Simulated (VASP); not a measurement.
A run of VASP 6.6.1 is set up as follows.

The input INCAR:

```
SYSTEM = CsI
ALGO = Normal
EDIFF = 1E-6
ENCUT = 500
GGA = PE
GGA_COMPAT = .FALSE.
ISIF = 2
ISMEAR = 0
LASPH = .TRUE.
LCHARG = .FALSE.
LREAL = .FALSE.
LWAVE = .FALSE.
NBANDS = 15
NELM = 120
PREC = Accurate
SIGMA = 0.1
```

The input KPOINTS:

```
k-points
0
G
  4 4 4
  0 0 0
```

Contents of POSCAR:

```
CsI
1.0
    0.0000000000      3.9050812520      3.9050812520
    3.9050812520      0.0000000000      3.9050812520
    3.9050812520      3.9050812520      0.0000000000
Cs I
1 1
Direct
    0.0000000000      0.0000000000      0.0000000000
    0.5000000000      0.5000000000      0.5000000000
```

Potentials or basis: VASP PAW PBE potentials, release 64 (Cs_sv, I).

Launch:

```bash
$ cat potpaw_PBE.64/Cs_sv/POTCAR potpaw_PBE.64/I/POTCAR > POTCAR
$ mpirun -np 1 vasp_std > vasp.out
```

Q: What does it give for the pressure?

A: 0.2 GPa.

Q: What does it give for the band gap on the k mesh?

A: 3.90 eV.

Caveat: spin-orbit coupling is left out, which moves the levels of the heavy elements.

Run time: the PBE single point behind this (2 atoms in its input) took 15 s of wall time on one MPI rank of Intel Xeon Platinum 8259CL (Skylake/Cascade Lake). The host was shared with other jobs.
